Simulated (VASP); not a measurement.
# InGa3O3 (P6mm) in VASP: single point with PBE

Aim: the single point of InGa3O3 with PBE.

All numbers are computed with VASP 6.6.1; they aren't measurements. Logs are shortened: lines on timing, memory, paths and dates and some standing lists are left out, and cuts for length are marked.

**1. The cell of the first run**

The structure is hexagonal, space group P6mm (No. 183). Conventional cell: a = 4.390 Å, b = 4.390 Å, c = 7.410 Å, α = 90.00°, β = 90.00°, γ = 120.00°. Within 2.6 Å of In (site symmetry 6mm) lie 1 O at 1.95 Å. Within 2.4 Å of Ga (site symmetry 3m) lie 1 O at 1.83 Å. Within 2.3 Å of Ga (site symmetry 6mm) lie 1 O at 1.76 Å. O (site symmetry 3m) has 1 Ga at 1.83 Å within 2.4 Å. Within 2.3 Å of O (site symmetry 6mm) lie 1 Ga at 1.76 Å and 1 In at 1.95 Å.

The cell was generated, and may not be a known phase.

**2. Single point, PBE**

File INCAR:

```
PREC = Accurate
ENCUT = 600
EDIFF = 1E-6
ISMEAR = 0
SIGMA = 0.15
LREAL = F
LASPH = T
NELM = 120
ALGO = Normal
ISIF = 2
LWAVE = F
LCHARG = T
GGA = PE
LELF = T
LVHAR = T
NBANDS = 44
GGA_COMPAT = F
```

File KPOINTS:

```
regular mesh
0
Gamma
  4 4 2
```

File POSCAR:

```
InGa3O3
1.0
    4.3902131050      0.0000000032      0.0000000000
   -2.1951065552      3.8020360754      0.0000000000
    0.0000000000      0.0000000000      7.4097758745
In Ga O
1 3 3
Direct
    0.0000000000      0.0000000000      0.1432262074
    0.3333333333      0.6666666667      0.3273875693
    0.6666666667      0.3333333333      0.3273875693
    0.0000000000      0.0000000000      0.6422305970
    0.3333333333      0.6666666667      0.5750317287
    0.6666666667      0.3333333333      0.5750317287
    0.0000000000      0.0000000000      0.8797954396
```

Potentials or basis: VASP PAW PBE potentials, release 64 (In_d, Ga_d, O).

Launch:

```sh
$ cat potpaw_PBE.64/In_d/POTCAR potpaw_PBE.64/Ga_d/POTCAR potpaw_PBE.64/O/POTCAR > POTCAR
$ mpirun -np 1 vasp_std > vasp.out
```

OUTCAR:

```text
PREC = Accurate
   ENCUT = 600
   EDIFF = 1E-6
   ISMEAR = 0
   LREAL = F
   LASPH = T
   NELM = 120
   ISIF = 2
   GGA = PE

 ion  position               nearest neighbor table
   1  0.000  0.000  0.143-   7 1.95   3 2.88   2 2.88   3 2.88   2 2.88   3 2.88   2 2.88
   2  0.333  0.667  0.327-   5 1.83   3 2.53   3 2.53   3 2.53   1 2.88   1 2.88   1 2.88
   3  0.667  0.333  0.327-   6 1.83   2 2.53   2 2.53   2 2.53   1 2.88   1 2.88   1 2.88
   4  0.000  0.000  0.642-   7 1.76
   5  0.333  0.667  0.575-   2 1.83
   6  0.667  0.333  0.575-   3 1.83
   7  0.000  0.000  0.880-   4 1.76   1 1.95

  LATTYP: Found a hexagonal cell.
 ALAT       =     4.3902131050
 C/A-ratio  =     1.6877941224

  Lattice vectors:

 A1 = (   4.3902131050,   0.0000000032,   0.0000000000)
 A2 = (  -2.1951065552,   3.8020360754,   0.0000000000)
 A3 = (   0.0000000000,   0.0000000000,   7.4097758745)

Analysis of symmetry for initial positions (statically):
=====================================================================
 Subroutine PRICEL returns:
 Original cell was already a primitive cell.

 Routine SETGRP: Setting up the symmetry group for a
 hexagonal supercell.

 Subroutine GETGRP returns: Found 12 space group operations
 (whereof 12 operations were pure point group operations)
 out of a pool of 24 trial point group operations.

The static configuration has the point symmetry C_6v.

Analysis of symmetry for dynamics (positions and initial velocities):
=====================================================================
 Subroutine PRICEL returns:
 Original cell was already a primitive cell.

 Routine SETGRP: Setting up the symmetry group for a
 hexagonal supercell.

 Subroutine GETGRP returns: Found 12 space group operations
 (whereof 12 operations were pure point group operations)
 out of a pool of 24 trial point group operations.

The dynamic configuration has the point symmetry C_6v.

 Subroutine INISYM returns: Found 12 space group operations
 (whereof 12 operations are pure point group operations),
 and found     1 'primitive' translations

----------------------------------------------------------------------------------------

                                     Primitive cell

  volume of cell :     123.6821

  direct lattice vectors                    reciprocal lattice vectors
     4.390213105  0.000000003  0.000000000     0.227779376  0.131508484  0.000000000
    -2.195106555  3.802036075  0.000000000    -0.000000000  0.263016968  0.000000000
     0.000000000  0.000000000  7.409775875     0.000000000  0.000000000  0.134956848

  length of vectors
     4.390213105  4.390213105  7.409775875     0.263016968  0.263016968  0.134956848

  position of ions in fractional coordinates (direct lattice)
     0.000000000  0.000000000  0.143226207
     0.333333333  0.666666667  0.327387569
     0.666666667  0.333333333  0.327387569
     0.000000000  0.000000000  0.642230597
     0.333333333  0.666666667  0.575031729
     0.666666667  0.333333333  0.575031729
     0.000000000  0.000000000  0.879795440

  ion indices of the primitive-cell ions
   primitive index   ion index
                 1           1
                 2           2
                 3           3
                 4           4
                 5           5
                 6           6
                 7           7

----------------------------------------------------------------------------------------

 KPOINTS: regular mesh

Automatic generation of k-mesh.
 Grid dimensions read from file:
 generate k-points for:    4    4    2

 Generating k-lattice:

  Cartesian coordinates                     Fractional coordinates (reciprocal lattice)
     0.056944844  0.032877121  0.000000000     0.250000000  0.000000000  0.000000000
    -0.000000000  0.065754242  0.000000000     0.000000000  0.250000000  0.000000000
     0.000000000  0.000000000  0.067478424     0.000000000  0.000000000  0.500000000

  Length of vectors
     0.065754242  0.065754242  0.067478424

  Shift w.r.t. Gamma in fractional coordinates (k-lattice)
     0.000000000  0.000000000  0.000000000

 Subroutine IBZKPT returns following result:
 ===========================================

 Found      8 irreducible k-points:

 Following reciprocal coordinates:
            Coordinates               Weight
  0.000000  0.000000  0.000000      1.000000
  0.250000  0.000000  0.000000      6.000000
  0.500000  0.000000  0.000000      3.000000
  0.250000  0.250000  0.000000      6.000000
  0.000000  0.000000  0.500000      1.000000
  0.250000  0.000000  0.500000      6.000000
  0.500000  0.000000  0.500000      3.000000
  0.250000  0.250000  0.500000      6.000000
   k-points           NKPTS =      8   k-points in BZ     NKDIM =      8   number of bands    NBANDS=     44
   number of dos      NEDOS =    301   number of ions     NIONS =      7
   total plane-waves  NPLWV =  77760
   dimension x,y,z NGX =    36 NGY =   36 NGZ =   60
   dimension x,y,z NGXF=    72 NGYF=   72 NGZF=  120
   ions per type =               1   3   3
   NGX,Y,Z   is equivalent  to a cutoff of  13.63, 13.63, 13.46 a.u.
   NGXF,Y,Z  is equivalent  to a cutoff of  27.26, 27.26, 26.92 a.u.
 SYSTEM =  unknown system
   PREC   = accura    normal or accurate (medium, high low for compatibility)
   ISTART =      0    job   : 0-new  1-cont  2-samecut
   ICHARG =      2    charge: 1-file 2-atom 10-const
   ISPIN  =      1    spin polarized calculation?
   LNONCOLLINEAR =      F non collinear calculations
   LSORBIT =      F    spin-orbit coupling
   LASPH  =      T    aspherical Exc in radial PAW
   ENCUT  =  600.0 eV  44.10 Ry    6.64 a.u.   8.77  8.77 14.80*2*pi/ulx,y,z
   NELM   =    120;   NELMIN=  2; NELMDL= -5     # of ELM steps
   EDIFF  = 0.1E-05   stopping-criterion for ELM
   LREAL  =      F    real-space projection
   EDIFFG = 0.1E-04   stopping-criterion for IOM
   NSW    =      0    number of steps for IOM
   IBRION =     -1    ionic relax: 0-MD 1-quasi-New 2-CG
   NFREE  =      0    steps in history (QN), initial steepest desc. (CG)
   ISIF   =      2    stress and relaxation
   ISYM   =      2    0-nonsym 1-usesym 2-fastsym
   POTIM  = 0.5000    time-step for ionic-motion
   TEBEG  =    0.0;   TEEND  =   0.0 temperature during run
   PSTRESS=    0.0 pullay stress
   NELECT =      70.0000    total number of electrons
   NUPDOWN=      -1.0000    fix difference up-down
   EMIN   =  10.00;   EMAX   =-10.00  energy-range for DOS
   EFERMI =   0.00;   METHOD = LEGACY
   ISMEAR =     0;   SIGMA  =   0.15  broadening in eV -4-tet -1-fermi 0-gaus
   EFERMI_NEDOS =   21; number of points for ismear=-14 and -15
   IALGO  =     38    algorithm
   IMIX   =      4    mixing-type and parameters
     AMIX     =   0.40;   BMIX     =  1.00
     AMIX_MAG =   1.60;   BMIX_MAG =  1.00
  volume/ion in A,a.u.               =      17.67       119.24
  Fermi-wavevector in a.u.,A,eV,Ry     =   1.354166  2.559003 24.949892  1.833765
  Thomas-Fermi vector in A             =   2.481360
   LORBIT       =      0    0 simple, 1 ext, 2 COOP (PROOUT), +10 PAW based schemes
   GGA     = PE    functional components
   LHFCALC =     F    Hartree Fock is set to
   AEXX    =    0.0000 exact exchange contribution
   IVDW    =     0    specifies the selected vdW correction
   LEPSILON=     F    determine dielectric tensor
   LRPA    =     F    only Hartree local field effects (RPA)
 non-spin polarized calculation
 Gauss-broadening in eV      SIGMA  =   0.15
  energy-cutoff  :      600.00
  volume of cell :      123.68
 maximum number of plane-waves:      4158
 NGX is ok and might be reduce to    36

 number of electron      69.9999984 magnetization

 Free energy of the ion-electron system (eV)
  ---------------------------------------------------
  ext. energy  EPLUGINS =         0.00000000
  ---------------------------------------------------
  free energy    TOTEN  =       -28.76012125 eV

  energy without entropy =      -28.74001450  energy(sigma->0) =      -28.75006788

 E-fermi :   3.1562     XC(G=0):  -9.6042

 val. band max:        3.1532549964   @ k =   0.5000   0.0000   0.0000
 cond. band min:       3.2162017813   @ k =   0.5000   0.0000   0.5000
 fundamental gap:      0.0629467849
 Fermi energy:         3.1561639157

 k-point     1 :       0.0000    0.0000    0.0000
  band No.  band energies     occupation
      1     -15.0842      2.00000
      2     -14.8194      2.00000
      3     -13.7500      2.00000
      4     -11.7880      2.00000
      5     -11.7880      2.00000
      6     -11.7829      2.00000
[... 36 lines left out ...]
     43      10.0086      0.00000
     44      10.0086      0.00000

 k-point     2 :       0.2500    0.0000    0.0000
  band No.  band energies     occupation
      1     -14.9339      2.00000
      2     -14.7935      2.00000
      3     -13.9269      2.00000
      4     -11.9248      2.00000
      5     -11.9050      2.00000
      6     -11.7624      2.00000
[... 36 lines left out ...]
     43       9.9567      0.00000
     44      10.6667      0.00000

 k-point     3 :       0.5000    0.0000    0.0000
  band No.  band energies     occupation
      1     -14.8457      2.00000
      2     -14.5995      2.00000
      3     -14.2055      2.00000
      4     -11.9711      2.00000
      5     -11.9511      2.00000
      6     -11.7273      2.00000
[... 36 lines left out ...]
     43      10.7381      0.00000
     44      11.9818      0.00000

 k-point     4 :       0.2500    0.2500    0.0000
  band No.  band energies     occupation
      1     -14.8482      2.00000
      2     -14.6050      2.00000
      3     -14.1954      2.00000
      4     -12.0009      2.00000
      5     -11.8788      2.00000
      6     -11.7801      2.00000
[... 36 lines left out ...]
     43      10.6517      0.00000
     44      11.6956      0.00000

 k-point     5 :       0.0000    0.0000    0.5000
  band No.  band energies     occupation
      1     -15.0734      2.00000
      2     -14.8241      2.00000
      3     -13.7500      2.00000
      4     -11.7881      2.00000
      5     -11.7881      2.00000
      6     -11.7829      2.00000
[... 36 lines left out ...]
     43      10.3977      0.00000
     44      10.3977      0.00000

 k-point     6 :       0.2500    0.0000    0.5000
  band No.  band energies     occupation
      1     -14.9205      2.00000
      2     -14.8007      2.00000
      3     -13.9268      2.00000
      4     -11.9246      2.00000
      5     -11.9047      2.00000
      6     -11.7627      2.00000
[... 36 lines left out ...]
     43      10.0004      0.00000
     44      10.3394      0.00000

 k-point     7 :       0.5000    0.0000    0.5000
  band No.  band energies     occupation
      1     -14.8390      2.00000
      2     -14.5994      2.00000
      3     -14.2059      2.00000
      4     -11.9721      2.00000
      5     -11.9510      2.00000
      6     -11.7281      2.00000
[... 36 lines left out ...]
     43      10.5843      0.00000
     44      11.8144      0.00000

 k-point     8 :       0.2500    0.2500    0.5000
  band No.  band energies     occupation
      1     -14.8409      2.00000
      2     -14.6060      2.00000
      3     -14.1953      2.00000
      4     -12.0018      2.00000
      5     -11.8787      2.00000
      6     -11.7804      2.00000
[... 36 lines left out ...]
     43      10.6239      0.00000
     44      10.6550      0.00000

------------------------ aborting loop because EDIFF is reached ----------------------------------------

  FORCE on cell =-STRESS in cart. coord.  units (eV):
  Direction    XX          YY          ZZ          XY          YZ          ZX
  --------------------------------------------------------------------------------------
  -------------------------------------------------------------------------------------
  Total        0.1746309      0.1746309      0.2855060      0.0000000     -0.0000000     -0.0000000
  in kB        2.2621681      2.2621681      3.6984424      0.0000000     -0.0000000     -0.0000000
  external PRESSURE =       2.7409262 kB  Pullay stress =       0.0000000 kB

 VOLUME and BASIS-vectors are now :
 -----------------------------------------------------------------------------
  energy-cutoff  :      600.00
  volume of cell :      123.68
      direct lattice vectors                 reciprocal lattice vectors
     4.390213105  0.000000003  0.000000000     0.227779376  0.131508484  0.000000000
    -2.195106555  3.802036075  0.000000000    -0.000000000  0.263016968  0.000000000
     0.000000000  0.000000000  7.409775875     0.000000000  0.000000000  0.134956848

 POSITION                                       TOTAL-FORCE (eV/Angst)
 -----------------------------------------------------------------------------------
      0.00000      0.00000      1.06127        -0.000000     -0.000000      0.057625
     -0.00000      2.53469      2.42587        -0.000000      0.000000     -0.060518
      2.19511      1.26735      2.42587         0.000000     -0.000000     -0.060518
      0.00000      0.00000      4.75878        -0.000000     -0.000000      0.027591
     -0.00000      2.53469      4.26086        -0.000000     -0.000000      0.060596
      2.19511      1.26735      4.26086         0.000000     -0.000000      0.060596
      0.00000      0.00000      6.51909        -0.000000     -0.000000     -0.085371
 -----------------------------------------------------------------------------------
    total drift:                                0.000000      0.000000      0.002233

  FREE ENERGIE OF THE ION-ELECTRON SYSTEM (eV)
  ---------------------------------------------------
  free  energy   TOTEN  =       -28.7601212548 eV

  energy  without entropy=      -28.7400145044  energy(sigma->0) =      -28.75006788
```

Run time: 89 s. Hardware: 1 thread of Intel Xeon (Emerald Rapids), shared host; peak memory 0.28 GiB.

Results:

```yaml
Free_energy: -28.7601 eV
Pressure: 0.3 GPa
Largest_force: 0.085 eV/Å
Band_gap_on_the_k_mesh: zero (bands 35 and 36 overlap by 1.09 eV)
```

Forces on the atoms (eV/Å):
```
In   0.000  0.000  0.058
Ga   0.000  0.000 -0.061
Ga   0.000  0.000 -0.061
Ga   0.000  0.000  0.028
O    0.000  0.000  0.061
O    0.000  0.000  0.061
O    0.000  0.000 -0.085
```

Stress tensor (GPa, compression positive):
```
0.23 0.00 0.00
0.00 0.23 0.00
0.00 0.00 0.37
```

Levels at points of the mesh, in eV from the Fermi level:
| k point | band 31 | band 32 | band 33 | band 34 | band 35 | band 36 | band 37 | band 38 | band 39 | band 40 |
| --- | --- | --- | --- | --- | --- | --- | --- | --- | --- | --- |
| (0.00, 0.00, 0.00) | -2.16 | -1.14 | -1.14 | -0.87 | 1.09 | 1.09 | 1.65 | 1.99 | 2.07 | 2.07 |
| (0.50, 0.00, 0.00) | -1.72 | -1.56 | -1.28 | -1.04 | -0.43 | 0.00 | 1.72 | 2.69 | 3.02 | 5.98 |
| (0.00, 0.00, 0.50) | -2.01 | -1.77 | -1.36 | -1.36 | 1.08 | 1.08 | 1.67 | 2.01 | 2.15 | 2.15 |
| (0.50, 0.00, 0.50) | -2.17 | -2.13 | -1.14 | -0.64 | -0.43 | 0.06 | 1.02 | 3.19 | 3.98 | 5.90 |

Caveat: the k points lie up to 0.42 Å⁻¹ apart, too coarse for converged energies and pressures of a metal; spin-orbit coupling is left out, which moves the levels of the heavy elements.

The gap in the log of VASP goes by the Fermi energy; the results here count the filled bands.